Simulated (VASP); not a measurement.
GaAs:

```xyz
2
Lattice="0.0000 2.8268 2.8268 2.8268 0.0000 2.8268 2.8268 2.8268 0.0000" Properties=species:S:1:pos:R:3 pbc="T T T"
Ga    0.0000    0.0000    0.0000
As    4.2403    4.2403    4.2403
```

| Property | Result |
| --- | --- |
| Program | VASP 6.6.1 |
| Task | relaxation of cell and atoms |
| Functional | LDA |
| Potentials or basis | VASP PAW LDA potentials, release 64 (Ga_d, As) |
| Cutoff | 500 eV |
| k mesh | 12 × 12 × 12 |
| Occupations | gaussian, width 0.01 eV |
| Spin | no spin polarisation |

At the start: pressure -1.6 GPa; volume 22.59 Å³/atom.

**Question.** How do energy, volume and symmetry change on relaxing?

**Answer.** Over 3 steps the energy falls by 2.6 meV/atom and the volume is 22.08 Å³/atom (-2.2 %); space group F-43m (No. 216, to 0.1 Å) before and after.

The path:
```tsv
step	energy change (eV)	largest force (eV/Å)	pressure (GPa)	volume (Å³)
1	0.0000	0.0000	-1.60	45.18
2	-0.0041	0.0000	0.76	43.72
3	-0.0052	0.0000	0.01	44.17
```

Final structure:
```
Ga As
1.0
     0.00000    2.80559    2.80559
     2.80559    0.00000    2.80559
     2.80559    2.80559    0.00000
Ga As
1 1
Direct
  0.00000 0.00000 0.00000
  0.75000 0.75000 0.75000
```

Cost: the LDA cell relaxation behind this (2 atoms in its input) took 78 s (wall time) on one MPI rank of Intel Xeon 8481C. The command was `mpirun -np 1 vasp_std > vasp.out`. The host was shared with other jobs, which can slow a run.
